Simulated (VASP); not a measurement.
A run of VASP 6.6.1:

The input INCAR:

```
SYSTEM = Y
PREC = Accurate
ENCUT = 500
EDIFF = 1E-6
ISMEAR = 0
SIGMA = 0.1
LREAL = .False.
LASPH = .True.
NELM = 120
ALGO = Normal
ISIF = 2
LWAVE = .False.
LCHARG = .False.
GGA = PE
NBANDS = 18
GGA_COMPAT = .False.
```

File KPOINTS:

```
Automatic mesh
0
Gamma
  15 15 8
  0 0 0
```

The input POSCAR:

```
Y
1.0
    3.6562837603      0.0000000000      0.0000000000
   -1.8281418801      3.1664346199      0.0000000000
    0.0000000000      0.0000000000      5.6749978262
Y
2
Direct
    0.3333333333      0.6666666667      0.2500000000
    0.6666666667      0.3333333333      0.7500000000
```

Potentials or basis: VASP PAW PBE potentials, release 64 (Y_sv).

The run is started by

```bash
$ cat potpaw_PBE.64/Y_sv/POTCAR > POTCAR
$ mpirun -np 1 vasp_std > vasp.out
```

Hardware: 1 thread of Intel(R) Xeon(R) Processor (Emerald Rapids), on a shared host.

**Question.** Estimate the wall time of this run.

**Answer.** It took 2.7 min on 1 thread of Intel(R) Xeon(R) Processor (Emerald Rapids), with other jobs on the host, peak memory 0.28 GiB. Counts: scf iterations 14, k points 135.
